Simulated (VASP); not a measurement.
**Lu: relaxation of cell and atoms with r2SCAN+D3(BJ)**

Lu:

```
Lu
1.0
    -1.95411    1.95411    1.95411
     1.95411   -1.95411    1.95411
     1.95411    1.95411   -1.95411
Lu
1
Direct
  0.00000 0.00000 0.00000
```

This isn't the form of Lu at room conditions, which is hcp.

| Property | Result |
| --- | --- |
| Program | VASP 6.6.1 |
| Task | relaxation of cell and atoms |
| Functional | r2SCAN |
| Dispersion | D3(BJ) |
| Potentials or basis | VASP PAW PBE potentials, release 64 (Lu) |
| Cutoff | 600 eV |
| k mesh | 10 × 10 × 10 |
| Occupations | fermi-dirac, width 0.05 eV |
| Spin | no spin polarisation |
| Dipole correction | no |
| Further INCAR settings | ALGO = Normal; EDIFF = 1e-07; IBRION = 2; EDIFFG = -0.01; NSW = 60; ISIF = 3 |

| Item | Value |
| --- | --- |
| Relaxed volume | 29.02 Å³/atom |
| Relaxed cell | a = 3.353 Å, b = 3.353 Å, c = 3.353 Å, α = 109.47°, β = 109.47°, γ = 109.47° |
| Space group after relaxing (to 0.1 Å) | Im-3m (No. 229) |
| Energy gained by relaxing | 2.4 meV/atom |
| Ionic steps | 4 |
| Pressure after relaxing | 0.0 GPa |
| Band gap on the k mesh | zero (an odd number of electrons rules out a gap without spin polarisation) |
| Dispersion energy per atom | -0.169 eV |

The path:
```
step  energy change (eV)  largest force (eV/Å)  pressure (GPa)  volume (Å³)
   1              0.0000                0.0000           -1.13        29.85
   2             -0.0023                0.0000            0.13        28.94
   3             -0.0025                0.0000           -0.11        29.08
   4             -0.0024                0.0000            0.00        29.02
```

Final structure:
```cif
data_structure
_symmetry_space_group_name_H-M 'P 1'
_symmetry_Int_Tables_number 1
_cell_length_a 3.3530
_cell_length_b 3.3530
_cell_length_c 3.3530
_cell_angle_alpha 109.471
_cell_angle_beta 109.471
_cell_angle_gamma 109.471
_cell_volume 29.02
loop_
_atom_site_label
_atom_site_type_symbol
_atom_site_fract_x
_atom_site_fract_y
_atom_site_fract_z
_atom_site_occupancy
Lu1 Lu 0.00000 0.00000 0.00000 1
```

Levels at points of the mesh, in eV from the Fermi level:
```tsv
k point	band 9	band 10	band 11	band 12	band 13	band 14	band 15	band 16
(0.00, 0.00, 0.00)	-5.27	-5.27	-5.27	-5.25	2.47	2.47	2.47	4.65
(0.50, 0.00, 0.00)	-5.28	-5.28	-5.27	-2.58	0.35	0.57	4.50	5.45
(0.50, 0.50, 0.50)	-5.27	-5.27	-5.27	-1.65	-1.65	6.07	6.07	6.07
```

It took 5.3 min on 1 thread of Intel(R) Xeon(R) 6975P-C (Granite Rapids) (shared host), peak memory 0.2 GiB.

Caveat: the PAW data sets were made with another functional, which shifts forces and pressure a little; spin-orbit coupling is left out, which moves the levels of the heavy elements.
